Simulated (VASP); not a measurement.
# Mo2SeS3 (an interface model) in VASP: single point with PBEsol+D4

Aim: the single point of Mo2SeS3 (an interface model) with PBEsol+D4.

Everything below comes from runs of VASP 6.6.1. Logs are shortened: lines on timing, memory, paths and dates and some standing lists are left out, and cuts for length are marked.

## 1. The cell of the first run

The cell holds layers of an interface, 6 atoms: a = 3.155 Å, b = 3.155 Å, c = 24.520 Å, α = 90.00°, β = 90.00°, γ = 120.00°.

## 2. Single point, PBEsol+D4

Input file INCAR:

```
PREC = Accurate
ENCUT = 400
EDIFF = 1E-6
ISMEAR = 0
SIGMA = 0.04
LREAL = False
LASPH = True
NELM = 120
ALGO = Normal
ISIF = 2
LWAVE = False
LCHARG = True
LDIPOL = True
IDIPOL = 3
DIPOL = 0.5 0.5 0.499
GGA = PS
IVDW = 13
LELF = True
LVHAR = True
LVACPOTAV = True
NBANDS = 35
GGA_COMPAT = False
NELMDL = -8
```

Input file KPOINTS:

```
regular mesh
0
Gamma
  12 12 1
```

Input file POSCAR:

```
Mo2SeS3
1.0
    3.1552996899      0.0000000000      0.0000000000
   -1.5776498450      2.7325696880      0.0000000000
    0.0000000000      0.0000000000     24.5200000000
S Mo Se
3 2 1
Direct
    0.6666666667      0.3333333333      0.3147939033
    0.6666666667      0.3333333333      0.4412313584
    0.3333333333      0.6666666667      0.5543546285
    0.3333333333      0.6666666667      0.3780005833
    0.0000000000      0.0000000000      0.6170065766
    0.3333333333      0.6666666667      0.6868641734
```

Potentials or basis: VASP PAW PBE potentials, release 64 (S, Mo_sv, Se).

Started as:

```sh
$ cat potpaw_PBE.64/S/POTCAR potpaw_PBE.64/Mo_sv/POTCAR potpaw_PBE.64/Se/POTCAR > POTCAR
$ mpirun -np 1 vasp_std > vasp.out
```

OUTCAR:

```text
PREC = Accurate
   ENCUT = 400
   EDIFF = 1E-6
   ISMEAR = 0
   LREAL = False
   LASPH = True
   NELM = 120
   ISIF = 2
   GGA = PS
   IVDW = 13
   NELMDL = -8

 ion  position               nearest neighbor table
   1  0.667  0.333  0.315-   4 2.39   4 2.39   4 2.39
   2  0.667  0.333  0.441-   4 2.39   4 2.39   4 2.39
   3  0.333  0.667  0.554-   5 2.38   5 2.38   5 2.38
   4  0.333  0.667  0.378-   1 2.39   1 2.39   1 2.39   2 2.39   2 2.39   2 2.39
   5  0.000  0.000  0.617-   3 2.38   3 2.38   3 2.38   6 2.50   6 2.50   6 2.50
   6  0.333  0.667  0.687-   5 2.50   5 2.50   5 2.50

  LATTYP: Found a hexagonal cell.
 ALAT       =     3.1552996899
 C/A-ratio  =     7.7710526447

  Lattice vectors:

 A1 = (   3.1552996899,   0.0000000000,   0.0000000000)
 A2 = (  -1.5776498450,   2.7325696880,   0.0000000000)
 A3 = (   0.0000000000,   0.0000000000,  24.5200000000)

Analysis of symmetry for initial positions (statically):
=====================================================================
 Subroutine PRICEL returns:
 Original cell was already a primitive cell.

 Routine SETGRP: Setting up the symmetry group for a
 hexagonal supercell.

 Subroutine GETGRP returns: Found  6 space group operations
 (whereof  6 operations were pure point group operations)
 out of a pool of 24 trial point group operations.

The static configuration has the point symmetry C_3v.

Analysis of symmetry for dynamics (positions and initial velocities):
=====================================================================
 Subroutine PRICEL returns:
 Original cell was already a primitive cell.

 Routine SETGRP: Setting up the symmetry group for a
 hexagonal supercell.

 Subroutine GETGRP returns: Found  6 space group operations
 (whereof  6 operations were pure point group operations)
 out of a pool of 24 trial point group operations.

The dynamic configuration has the point symmetry C_3v.

 Subroutine INISYM returns: Found  6 space group operations
 (whereof  6 operations are pure point group operations),
 and found     1 'primitive' translations

----------------------------------------------------------------------------------------

                                     Primitive cell

  volume of cell :     211.4133

  direct lattice vectors                    reciprocal lattice vectors
     3.155299690  0.000000000  0.000000000     0.316927106  0.182977950  0.000000000
    -1.577649845  2.732569688  0.000000000     0.000000000  0.365955900  0.000000000
     0.000000000  0.000000000 24.520000000     0.000000000  0.000000000  0.040783034

  length of vectors
     3.155299690  3.155299690 24.520000000     0.365955900  0.365955900  0.040783034

  position of ions in fractional coordinates (direct lattice)
     0.666666667  0.333333333  0.314793903
     0.666666667  0.333333333  0.441231358
     0.333333333  0.666666667  0.554354629
     0.333333333  0.666666667  0.378000583
     0.000000000  0.000000000  0.617006577
     0.333333333  0.666666667  0.686864173

  ion indices of the primitive-cell ions
   primitive index   ion index
                 1           1
                 2           2
                 3           3
                 4           4
                 5           5
                 6           6

----------------------------------------------------------------------------------------

 KPOINTS: regular mesh

Automatic generation of k-mesh.
 Grid dimensions read from file:
 generate k-points for:   12   12    1

 Generating k-lattice:

  Cartesian coordinates                     Fractional coordinates (reciprocal lattice)
     0.026410592  0.015248163  0.000000000     0.083333333  0.000000000  0.000000000
     0.000000000  0.030496325  0.000000000     0.000000000  0.083333333  0.000000000
     0.000000000  0.000000000  0.040783034     0.000000000  0.000000000  1.000000000

  Length of vectors
     0.030496325  0.030496325  0.040783034

  Shift w.r.t. Gamma in fractional coordinates (k-lattice)
     0.000000000  0.000000000  0.000000000

 Subroutine IBZKPT returns following result:
 ===========================================

 Found     19 irreducible k-points:

 Following reciprocal coordinates:
            Coordinates               Weight
  0.000000  0.000000  0.000000      1.000000
  0.083333  0.000000  0.000000      6.000000
  0.166667  0.000000  0.000000      6.000000
  0.250000  0.000000  0.000000      6.000000
  0.333333  0.000000  0.000000      6.000000
  0.416667  0.000000  0.000000      6.000000
[... 11 lines left out ...]
  0.333333  0.250000  0.000000     12.000000
  0.333333  0.333333  0.000000      2.000000
   k-points           NKPTS =     19   k-points in BZ     NKDIM =     19   number of bands    NBANDS=     35
   number of dos      NEDOS =    301   number of ions     NIONS =      6
   total plane-waves  NPLWV =  92160
   dimension x,y,z NGX =    24 NGY =   24 NGZ =  160
   dimension x,y,z NGXF=    48 NGYF=   48 NGZF=  320
   ions per type =               3   2   1
   NGX,Y,Z   is equivalent  to a cutoff of  12.65, 12.65, 10.85 a.u.
   NGXF,Y,Z  is equivalent  to a cutoff of  25.29, 25.29, 21.70 a.u.
 SYSTEM =  unknown system
   PREC   = accura    normal or accurate (medium, high low for compatibility)
   ISTART =      0    job   : 0-new  1-cont  2-samecut
   ICHARG =      2    charge: 1-file 2-atom 10-const
   ISPIN  =      1    spin polarized calculation?
   LNONCOLLINEAR =      F non collinear calculations
   LSORBIT =      F    spin-orbit coupling
   LASPH  =      T    aspherical Exc in radial PAW
   ENCUT  =  400.0 eV  29.40 Ry    5.42 a.u.   5.15  5.15 39.99*2*pi/ulx,y,z
   NELM   =    120;   NELMIN=  2; NELMDL= -8     # of ELM steps
   EDIFF  = 0.1E-05   stopping-criterion for ELM
   LREAL  =      F    real-space projection
   EDIFFG = 0.1E-04   stopping-criterion for IOM
   NSW    =      0    number of steps for IOM
   IBRION =     -1    ionic relax: 0-MD 1-quasi-New 2-CG
   NFREE  =      0    steps in history (QN), initial steepest desc. (CG)
   ISIF   =      2    stress and relaxation
   ISYM   =      2    0-nonsym 1-usesym 2-fastsym
   POTIM  = 0.5000    time-step for ionic-motion
   TEBEG  =    0.0;   TEEND  =   0.0 temperature during run
   PSTRESS=    0.0 pullay stress
   NELECT =      52.0000    total number of electrons
   NUPDOWN=      -1.0000    fix difference up-down
   EMIN   =  10.00;   EMAX   =-10.00  energy-range for DOS
   EFERMI =   0.00;   METHOD = LEGACY
   ISMEAR =     0;   SIGMA  =   0.04  broadening in eV -4-tet -1-fermi 0-gaus
   EFERMI_NEDOS =   21; number of points for ismear=-14 and -15
   IALGO  =     38    algorithm
   IMIX   =      4    mixing-type and parameters
     AMIX     =   0.40;   BMIX     =  1.00
     AMIX_MAG =   1.60;   BMIX_MAG =  1.00
  volume/ion in A,a.u.               =      35.24       237.78
  Fermi-wavevector in a.u.,A,eV,Ry     =   1.025727  1.938343 14.314909  1.052116
  Thomas-Fermi vector in A             =   2.159583
   LORBIT       =      0    0 simple, 1 ext, 2 COOP (PROOUT), +10 PAW based schemes
   GGA     = PS    functional components
   LHFCALC =     F    Hartree Fock is set to
   AEXX    =    0.0000 exact exchange contribution
   IVDW    =    13    specifies the selected vdW correction
   LEPSILON=     F    determine dielectric tensor
   LRPA    =     F    only Hartree local field effects (RPA)
 non-spin polarized calculation
 Gauss-broadening in eV      SIGMA  =   0.04
  energy-cutoff  :      400.00
  volume of cell :      211.41
 maximum number of plane-waves:      3862
 NGX is ok and might be reduce to    24
   NGX = 11   NGY = 11   NGZ = 79

 dipolmoment           0.000000      0.000000      0.000031 electrons x Angstroem

 number of electron      52.0000000 magnetization

 dipolmoment           0.000000      0.000000     -0.029131 electrons x Angstroem

 Free energy of the ion-electron system (eV)
  ---------------------------------------------------
  ext. energy  EPLUGINS =         0.00000000
  ---------------------------------------------------
  free energy    TOTEN  =       -45.88483696 eV

  energy without entropy =      -45.88483696  energy(sigma->0) =      -45.88483696

 E-fermi :   1.7496     XC(G=0):  -5.9884

 val. band max:        1.4614608683   @ k =   0.0000   0.0000   0.0000
 cond. band min:       2.3782127830   @ k =   0.1667   0.1667   0.0000
 fundamental gap:      0.9167519147
 Fermi energy:         1.7495708936

 k-point     1 :       0.0000    0.0000    0.0000
  band No.  band energies     occupation
      1     -60.0137      2.00000
      2     -59.8406      2.00000
      3     -34.2210      2.00000
      4     -34.0964      2.00000
      5     -33.9759      2.00000
      6     -33.9759      2.00000
[... 27 lines left out ...]
     34       4.2215      0.00000
     35       5.6180      0.00000

 k-point     2 :       0.0833    0.0000    0.0000
  band No.  band energies     occupation
      1     -60.0108      2.00000
      2     -59.8378      2.00000
      3     -34.2154      2.00000
      4     -34.0906      2.00000
      5     -34.0045      2.00000
      6     -33.9823      2.00000
[... 27 lines left out ...]
     34       4.1679      0.00000
     35       5.7918      0.00000

 k-point     3 :       0.1667    0.0000    0.0000
  band No.  band energies     occupation
      1     -60.0030      2.00000
      2     -59.8299      2.00000
      3     -34.1999      2.00000
      4     -34.0821      2.00000
      5     -34.0749      2.00000
      6     -33.9999      2.00000
[... 27 lines left out ...]
     34       4.4599      0.00000
     35       6.2167      0.00000

 k-point     4 :       0.2500    0.0000    0.0000
  band No.  band energies     occupation
      1     -59.9922      2.00000
      2     -59.8192      2.00000
      3     -34.1870      2.00000
      4     -34.1788      2.00000
      5     -34.0532      2.00000
      6     -34.0241      2.00000
[... 27 lines left out ...]
     34       4.8446      0.00000
     35       6.8514      0.00000

 k-point     5 :       0.3333    0.0000    0.0000
  band No.  band energies     occupation
      1     -59.9815      2.00000
      2     -59.8084      2.00000
      3     -34.2899      2.00000
      4     -34.1575      2.00000
      5     -34.1043      2.00000
      6     -34.0480      2.00000
[... 448 lines left out ...]
 k-point    17 :       0.2500    0.2500    0.0000
  band No.  band energies     occupation
      1     -59.9707      2.00000
      2     -59.7977      2.00000
      3     -34.3150      2.00000
      4     -34.1510      2.00000
      5     -34.1362      2.00000
      6     -34.1290      2.00000
[... 27 lines left out ...]
     34       5.5561      0.00000
     35       8.0481      0.00000

 k-point    18 :       0.3333    0.2500    0.0000
  band No.  band energies     occupation
      1     -59.9668      2.00000
      2     -59.7937      2.00000
      3     -34.3202      2.00000
      4     -34.1923      2.00000
      5     -34.1339      2.00000
      6     -34.1284      2.00000
[... 27 lines left out ...]
     34       5.7024      0.00000
     35       7.4350      0.00000

 k-point    19 :       0.3333    0.3333    0.0000
  band No.  band energies     occupation
      1     -59.9653      2.00000
      2     -59.7923      2.00000
      3     -34.2895      2.00000
      4     -34.2404      2.00000
      5     -34.1256      2.00000
      6     -34.1025      2.00000
[... 27 lines left out ...]
     34       5.7994      0.00000
     35       7.4163      0.00000

------------------------ aborting loop because EDIFF is reached ----------------------------------------

  DFT-D4 for vdW energy calculation

  Edisp (eV):   -1.32183

  FORCE on cell =-STRESS in cart. coord.  units (eV):
  Direction    XX          YY          ZZ          XY          YZ          ZX
  --------------------------------------------------------------------------------------
  -------------------------------------------------------------------------------------
  Total      -0.08834    -0.08834    -0.10724     0.00000     0.00000    -0.00000
  in kB      -0.66951    -0.66951    -0.81273     0.00000     0.00000    -0.00000
  external pressure =       -0.72 kB  Pullay stress =        0.00 kB

 VOLUME and BASIS-vectors are now :
 -----------------------------------------------------------------------------
  energy-cutoff  :      400.00
  volume of cell :      211.41
      direct lattice vectors                 reciprocal lattice vectors
     3.155299690  0.000000000  0.000000000     0.316927106  0.182977950  0.000000000
    -1.577649845  2.732569688  0.000000000     0.000000000  0.365955900  0.000000000
     0.000000000  0.000000000 24.520000000     0.000000000  0.000000000  0.040783034

 POSITION                                       TOTAL-FORCE (eV/Angst)
 -----------------------------------------------------------------------------------
      1.57765      0.91086      7.71875         0.000000     -0.000000     -0.000596
      1.57765      0.91086     10.81899        -0.000000      0.000000     -0.006683
     -0.00000      1.82171     13.59278        -0.000000      0.000000      0.002891
     -0.00000      1.82171      9.26857        -0.000000      0.000000     -0.001794
      0.00000      0.00000     15.12900        -0.000000      0.000000     -0.045070
     -0.00000      1.82171     16.84191         0.000000      0.000000      0.051251
 -----------------------------------------------------------------------------------
    total drift:                                0.000000     -0.000000     -0.000136

  FREE ENERGIE OF THE ION-ELECTRON SYSTEM (eV)
  ---------------------------------------------------
  free  energy   TOTEN  =       -47.2066630396 eV

  energy  without entropy=      -47.2066630396  energy(sigma->0) =      -47.20666304

 vacuum level on the upper side and lower side of the slab         6.037         6.648
```

Wall time 3.3 min (1 thread of Intel Xeon 8481C, shared host); peak memory 0.33 GiB.

Results:

| Quantity | Value |
| --- | --- |
| Free energy | -47.2067 eV |
| Largest force | 0.051 eV/Å |
| Band gap on the k mesh | 0.92 eV (least direct gap 1.64 eV) |
| Dispersion energy per atom | -0.220 eV |

Forces in eV/Å, atoms in the order of the input:
```
S    0.000  0.000 -0.001
S    0.000  0.000 -0.007
S    0.000  0.000  0.003
Mo   0.000  0.000 -0.002
Mo   0.000  0.000 -0.045
Se   0.000  0.000  0.051
```

Levels at points of the mesh, in eV from the valence-band top:
```csv
k point,band 22,band 23,band 24,band 25,band 26,band 27,band 28,band 29,band 30,band 31
"(0.00, 0.00, 0.00)",-2.23,-1.75,-1.75,-1.10,0.00,2.06,2.06,2.27,2.27,2.45
"(0.50, 0.00, 0.00)",-2.53,-1.74,-1.48,-1.35,-1.23,1.57,1.72,2.04,2.09,3.07
```

Caveat: the PAW data sets were made with another functional, which shifts forces and pressure a little.
